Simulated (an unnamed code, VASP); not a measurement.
One calculation of KCl, two programs

```
CELL_PARAMETERS angstrom
3.63400 -0.05451 -0.05451
-0.05451 3.63400 -0.05451
-0.05451 -0.05451 3.63400
ATOMIC_POSITIONS crystal
K 0.00000 0.00000 0.00000
Cl 0.50000 0.50000 0.50000
```

Change from the starting cell: equal xy, yz and zx shear strains of -3 %, crystal datasets.

Alike in both runs: task electric field gradients; functional PBEsol; k mesh 7 × 7 × 7; occupations fermi-dirac, width 0.02 eV; no spin polarisation.

|  | VASP | unnamed code |
| --- | --- | --- |
| version | VASP 6.6.1 | unnamed code |
| potentials or method | VASP PAW PBE potentials, release 64 (K_sv, Cl), cutoff 400 eV | all-electron PAW with datasets made for the crystal, scalar-relativistic |

VASP gave:

| Property | Result |
| --- | --- |
| gap on the k mesh at the Fermi level (eV) | 5.39 |
| pressure (GPa) | 2.5 |
| traceless stress, the component that is largest in VASP (GPa) | 0.52 |
| size of Vzz on the site where it differs most (V/Å²) | 7.7 |

Problem. Which values does the unnamed code return?

Solution. gap on the k mesh at the Fermi level (eV): 5.40; pressure (GPa): 2.4; traceless stress, the component that is largest in VASP (GPa): 0.50; size of Vzz on the site where it differs most (V/Å²): 7.5.

VASP's potentials were made for PBE, not for PBEsol. The unnamed code ran all-electron here, and VASP with PAW potentials.

Run times:

|  | VASP | unnamed code |
| --- | --- | --- |
| wall time | not given | 3.9 s |
| run on | 1 core | 1 thread |
| processor | Intel Xeon 8259CL | Arm Neoverse V2 |
| launch command | `mpirun -np 1 vasp_std > vasp.out` | `dft run input.yaml --threads 1 --pin off --max-ram 3072MiB --backend cpu --events-out ev --progress --plain --runs-dir out` |

Each run was timed once on a host shared with other jobs, which can slow it. A run may also have computed things that aren't shown. The unnamed code was a development build. These times show the scale of the cost.
